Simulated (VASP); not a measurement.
# LiNbO3 (R3c) in VASP: phonons with r2SCAN

Aim: the phonons of LiNbO3 with r2SCAN.

Everything below comes from runs of VASP 6.6.1. Logs are shortened: lines on timing, memory, paths and dates and some standing lists are left out, and cuts for length are marked.

## (1) The cell of the first run

It takes space group R3c (No. 161, trigonal). Conventional cell: a = 5.254 Å, b = 5.254 Å, c = 13.876 Å, α = 90.00°, β = 90.00°, γ = 120.00°. Within 2.8 Å of Li (site symmetry 3) lie 6 O at 2.14 to 2.26 Å. Nb (site symmetry 3) has 6 O at 1.88 to 2.16 Å within 2.5 Å. Within 2.5 Å of O (site symmetry 1) lie 2 Nb at 1.88 to 2.16 Å and 2 Li at 2.14 to 2.26 Å.

## (2) Phonons, r2SCAN

The input, INCAR:

```
SYSTEM = LiNbO3
PREC     = Accurate       ! precision mode
ENCUT    = 520            ! plane-wave cutoff, eV
EDIFF    = 1E-8           ! SCF threshold, eV
ISMEAR   = 0              ! smearing method
SIGMA    = 0.01           ! smearing width, eV
LREAL    = .False.        ! projectors in reciprocal space
LASPH    = .True.         ! aspherical terms in the spheres
NELM     = 60             ! most SCF steps
ALGO     = Normal         ! electronic algorithm
ISIF     = 2              ! what is computed and relaxed
LWAVE    = .False.        ! write WAVECAR
LCHARG   = .True.         ! write CHGCAR
METAGGA  = R2SCAN         ! meta-GGA
LMIXTAU  = .True.       
NBANDS   = 45             ! bands
IBRION   = 6              ! ionic algorithm
NFREE    = 2            
POTIM    = 0.015          ! step
NSW      = 1              ! ionic steps
KPAR     = 4
```

The input, KPOINTS:

```
Automatic mesh
0
Gamma
  5 5 5
  0 0 0
```

The input, POSCAR:

```
LiNbO3
1.0
    2.6270998535      1.5167568076      4.6253000000
   -2.6270998535      1.5167568076      4.6253000000
    0.0000000000     -3.0335136152      4.6253000000
Li Nb O
2 2 6
Direct
    0.2974869660      0.2974869660      0.2974869660
    0.7974869660      0.7974869660      0.7974869660
    0.0163358042      0.0163358042      0.0163358042
    0.5163358042      0.5163358042      0.5163358042
    0.1328940041      0.3660887535      0.7373944722
    0.7373944722      0.1328940041      0.3660887535
    0.3660887535      0.7373944722      0.1328940041
    0.2373944722      0.8660887535      0.6328940041
    0.8660887535      0.6328940041      0.2373944722
    0.6328940041      0.2373944722      0.8660887535
```

Potentials or basis: VASP PAW PBE potentials, release 64 (Li_sv, Nb_sv, O).

The run is started by

```sh
$ cat potpaw_PBE.64/Li_sv/POTCAR potpaw_PBE.64/Nb_sv/POTCAR potpaw_PBE.64/O/POTCAR > POTCAR
$ mpirun -np 4 vasp_std > vasp.out
```

OUTCAR:

```text
SYSTEM = LiNbO3
   PREC = Accurate
   ENCUT = 520
   EDIFF = 1E-8
   ISMEAR = 0
   LREAL = .False.
   LASPH = .True.
   NELM = 60
   ISIF = 2
   METAGGA = R2SCAN
   IBRION = 6
   NFREE = 2
   POTIM = 0.015
   NSW = 1

 ion  position               nearest neighbor table
   1  0.297  0.297  0.297-   8 2.14  10 2.14   9 2.14   5 2.26   7 2.26   6 2.26
   2  0.797  0.797  0.797-   7 2.14   6 2.14   5 2.14   9 2.26   8 2.26  10 2.26
   3  0.016  0.016  0.016-   5 1.88   6 1.88   7 1.88   9 2.16   8 2.16  10 2.16
   4  0.516  0.516  0.516-   9 1.88  10 1.88   8 1.88   5 2.16   7 2.16   6 2.16
   5  0.133  0.366  0.737-   3 1.88   2 2.14   4 2.16   1 2.26
   6  0.737  0.133  0.366-   3 1.88   2 2.14   4 2.16   1 2.26
   7  0.366  0.737  0.133-   3 1.88   2 2.14   4 2.16   1 2.26
   8  0.237  0.866  0.633-   4 1.88   1 2.14   3 2.16   2 2.26
   9  0.866  0.633  0.237-   4 1.88   1 2.14   3 2.16   2 2.26
  10  0.633  0.237  0.866-   4 1.88   1 2.14   3 2.16   2 2.26

  LATTYP: Found a trigonal (rhomboedric) cell.
 ALAT       =     5.5313294011
 COS(alpha) =     0.5488467280

  Lattice vectors:

 A1 = (   2.6270998535,   1.5167568076,   4.6253000000)
 A2 = (  -2.6270998535,   1.5167568076,   4.6253000000)
 A3 = (   0.0000000000,  -3.0335136152,   4.6253000000)

Analysis of symmetry for initial positions (statically):
=====================================================================
 Subroutine PRICEL returns:
 Original cell was already a primitive cell.

 Routine SETGRP: Setting up the symmetry group for a
 trigonal (rhombohedral) supercell.

 Subroutine GETGRP returns: Found  6 space group operations
 (whereof  3 operations were pure point group operations)
 out of a pool of 12 trial point group operations.

The static configuration has the point symmetry C_3 .
 The point group associated with its full space group is C_3v.

Analysis of symmetry for dynamics (positions and initial velocities):
=====================================================================
 Subroutine PRICEL returns:
 Original cell was already a primitive cell.

 Routine SETGRP: Setting up the symmetry group for a
 trigonal (rhombohedral) supercell.

 Subroutine GETGRP returns: Found  6 space group operations
 (whereof  3 operations were pure point group operations)
 out of a pool of 12 trial point group operations.

The dynamic configuration has the point symmetry C_3 .
 The point group associated with its full space group is C_3v.

 Subroutine INISYM returns: Found  6 space group operations
 (whereof  3 operations are pure point group operations),
 and found     1 'primitive' translations

----------------------------------------------------------------------------------------

                                     Primitive cell

  volume of cell :     110.5818

  direct lattice vectors                    reciprocal lattice vectors
     2.627099853  1.516756808  4.625300000     0.190323942  0.109883579  0.072067397
    -2.627099853  1.516756808  4.625300000    -0.190323942  0.109883579  0.072067397
     0.000000000 -3.033513615  4.625300000     0.000000000 -0.219767158  0.072067397

  length of vectors
     5.531329401  5.531329401  5.531329401     0.231281892  0.231281892  0.231281892

  position of ions in fractional coordinates (direct lattice)
     0.297486966  0.297486966  0.297486966
     0.797486966  0.797486966  0.797486966
     0.016335804  0.016335804  0.016335804
     0.516335804  0.516335804  0.516335804
     0.132894004  0.366088754  0.737394472
     0.737394472  0.132894004  0.366088754
     0.366088754  0.737394472  0.132894004
     0.237394472  0.866088754  0.632894004
[... 90 lines left out ...]
   TEBEG  =    0.0;   TEEND  =   0.0 temperature during run
   PSTRESS=    0.0 pullay stress
   NELECT =      68.0000    total number of electrons
   NUPDOWN=      -1.0000    fix difference up-down
   EMIN   =  10.00;   EMAX   =-10.00  energy-range for DOS
   EFERMI =   0.00;   METHOD = LEGACY
   ISMEAR =     0;   SIGMA  =   0.01  broadening in eV -4-tet -1-fermi 0-gaus
   EFERMI_NEDOS =   21; number of points for ismear=-14 and -15
   IALGO  =     38    algorithm
   IMIX   =      4    mixing-type and parameters
     AMIX     =   0.40;   BMIX     =  1.00
     AMIX_MAG =   1.60;   BMIX_MAG =  1.00
  volume/ion in A,a.u.               =      11.06        74.62
  Fermi-wavevector in a.u.,A,eV,Ry     =   1.392141  2.630765 26.368862  1.938057
  Thomas-Fermi vector in A             =   2.515912
   LORBIT       =      0    0 simple, 1 ext, 2 COOP (PROOUT), +10 PAW based schemes
   METAGGA = R2SCAN    functional components
   LHFCALC =     F    Hartree Fock is set to
   AEXX    =    0.0000 exact exchange contribution
   IVDW    =     0    specifies the selected vdW correction
   LEPSILON=     F    determine dielectric tensor
   LRPA    =     F    only Hartree local field effects (RPA)
 finite differences with symmetry
 non-spin polarized calculation
 Gauss-broadening in eV      SIGMA  =   0.01
  energy-cutoff  :      520.00
  volume of cell :      110.58
 maximum number of plane-waves:      2992
 NGX is ok and might be reduce to    42

--------------------------------------- Ionic step        1  -------------------------------------------

 number of electron      67.9999986 magnetization

 Free energy of the ion-electron system (eV)
  ---------------------------------------------------
  ext. energy  EPLUGINS =         0.00000000
  ---------------------------------------------------
  free energy    TOTEN  =      -118.55921743 eV

  energy without entropy =     -118.55921743  energy(sigma->0) =     -118.55921743

------------------------ aborting loop because EDIFF is reached ----------------------------------------

  FORCE on cell =-STRESS in cart. coord.  units (eV):
  Direction    XX          YY          ZZ          XY          YZ          ZX
  --------------------------------------------------------------------------------------
  -------------------------------------------------------------------------------------
  Total       -3.7699394     -3.7699394     -1.8182606      0.0000000     -0.0000000      0.0000000
  in kB      -54.6212026    -54.6212026    -26.3440786      0.0000000     -0.0000000      0.0000000
  external PRESSURE =     -45.1954946 kB  Pullay stress =       0.0000000 kB
[... 113 lines left out ...]
  FREE ENERGIE OF THE ION-ELECTRON SYSTEM (eV)
  ---------------------------------------------------
  free  energy   TOTEN  =      -118.5587511329 eV

  energy  without entropy=     -118.5587511329  energy(sigma->0) =     -118.55875113

[... ionic steps 4 to 12 ...]

--------------------------------------- Ionic step       13  -------------------------------------------

 number of electron      67.9999986 magnetization

------------------------ aborting loop because EDIFF is reached ----------------------------------------
[... 83 lines left out ...]
--------------------------------------- Ionic step       15  -------------------------------------------

 number of electron      67.9999985 magnetization

 Free energy of the ion-electron system (eV)
  ---------------------------------------------------
  ext. energy  EPLUGINS =         0.00000000
  ---------------------------------------------------
  free energy    TOTEN  =      -118.55795162 eV

  energy without entropy =     -118.55795162  energy(sigma->0) =     -118.55795162

 E-fermi :   2.8798     XC(G=0): -11.2410

 val. band max:        2.8318643767   @ k =   0.0000   0.0000   0.0000
 cond. band min:       6.7969346320   @ k =  -0.4000   0.4000   0.0000
 fundamental gap:      3.9650702553
 Fermi energy:         2.8797887703

 k-point     1 :       0.0000    0.0000    0.0000
  band No.  band energies     occupation
      1     -53.1007      2.00000
      2     -53.0748      2.00000
      3     -41.2742      2.00000
      4     -41.2611      2.00000
      5     -28.6608      2.00000
      6     -28.6561      2.00000
[... 1141 lines left out ...]
     44      12.6807      0.00000
     45      13.2241      0.00000

 [... further k-points ...]
[... 5 lines left out ...]
  --------------------------------------------------------------------------------------
  -------------------------------------------------------------------------------------
  Total       -3.7274573     -3.6872509     -1.7666738     -0.0537269      0.0585971     -0.0515418
  in kB      -54.0056969    -53.4231605    -25.5966572     -0.7784287      0.8489910     -0.7467697
  external PRESSURE =     -44.3418382 kB  Pullay stress =       0.0000000 kB
[... 25 lines left out ...]
  FREE ENERGIE OF THE ION-ELECTRON SYSTEM (eV)
  ---------------------------------------------------
  free  energy   TOTEN  =      -118.5579516164 eV

  energy  without entropy=     -118.5579516164  energy(sigma->0) =     -118.55795162

 INTERNAL STRAIN TENSORS FROM DISPLACED ATOMS
 ============================================

 INTERNAL STRAIN TENSOR FOR ION    1 for displacements in x,y,z  (eV/Angst):
          X           Y           Z          XY          YZ          ZX
  --------------------------------------------------------------------------------
  x     0.52449    -0.52449     0.00000     1.57779    -1.05094    -1.55610
  y     1.57779    -1.57779     0.00000    -0.52449    -1.55612     1.05094
  z    -0.53601    -0.53601     0.61179    -0.00000     0.00000     0.00000
[... 8 lines left out ...]
 INTERNAL STRAIN TENSOR FOR ION   10 for displacements in x,y,z  (eV/Angst):
          X           Y           Z          XY          YZ          ZX
  --------------------------------------------------------------------------------
  x    -2.48801    -6.49091    -4.74031     6.00505     4.49348    -4.03051
  y    11.86826    17.00273     8.88833    -5.89169    -7.75696     6.97242
  z    -1.47482    -6.37380    -3.31697     2.85453     4.87910    -1.53954

 Eigenvectors and eigenvalues of the dynamical matrix
   1 f  =   26.320800 THz   165.378463 2PiTHz  877.967382 cm-1   108.854033 meV
   2 f  =   19.792055 THz   124.357150 2PiTHz  660.191898 cm-1    81.853326 meV
   3 f  =   19.792055 THz   124.357150 2PiTHz  660.191898 cm-1    81.853326 meV
   4 f  =   18.686894 THz   117.413217 2PiTHz  623.327686 cm-1    77.282749 meV
   5 f  =   17.071431 THz   107.262963 2PiTHz  569.441634 cm-1    70.601733 meV
   6 f  =   17.071431 THz   107.262963 2PiTHz  569.441634 cm-1    70.601733 meV
[... 19 lines left out ...]
  26 f  =    4.464600 THz    28.051906 2PiTHz  148.923012 cm-1    18.464092 meV
  27 f  =    4.464600 THz    28.051906 2PiTHz  148.923012 cm-1    18.464092 meV
  28 f/i=    0.208985 THz     1.313094 2PiTHz    6.971004 cm-1     0.864294 meV
  29 f/i=    0.469713 THz     2.951295 2PiTHz   15.667946 cm-1     1.942577 meV
  30 f/i=    0.469713 THz     2.951295 2PiTHz   15.667946 cm-1     1.942577 meV

 ELASTIC MODULI CONTR FROM IONIC RELAXATION (kBar)
 Direction    XX          YY          ZZ          XY          YZ          ZX
 --------------------------------------------------------------------------------
 XX       -2031.7138   -858.9417   -822.2547      0.0000    457.5350     -0.0000
 YY        -858.9417  -2031.7138   -822.2547      0.0000   -457.5350     -0.0000
 ZZ        -822.2547   -822.2547   -519.8009      0.0000      0.0000     -0.0000
 XY           0.0000      0.0000      0.0000   -586.3861      0.0000    457.5377
 YZ         457.5350   -457.5350      0.0000      0.0000   -921.9769     -0.0000
 ZX          -0.0000     -0.0000     -0.0000    457.5377     -0.0000   -921.9880
 --------------------------------------------------------------------------------
```

Run time: 42 min. Hardware: 4 MPI ranks of Intel Xeon 6975P-C (Granite Rapids), shared host; peak memory 0.59 GiB.

Results:

* Highest phonon frequency at Γ, LO-TO splitting left out: 878 cm⁻¹

Phonon frequencies in cm⁻¹ (negative: imaginary):
| q point | frequencies |
| --- | --- |
| (0.000, 0.000, 0.000) | -16 -16 -7 149 149 229 229 244 255 255 258 260 286 304 304 335 341 341 352 352 384 426 426 447 569 569 623 660 660 878 |

Caveat: the cell stands under pressure or tension, which shifts response properties; the cutoff is under 1.25 times the usual one of these potentials, so pressure, stress and relaxed cells hold a basis-set (Pulay) error; some modes are imaginary; the PAW data sets were made with another functional, which shifts forces and pressure a little.
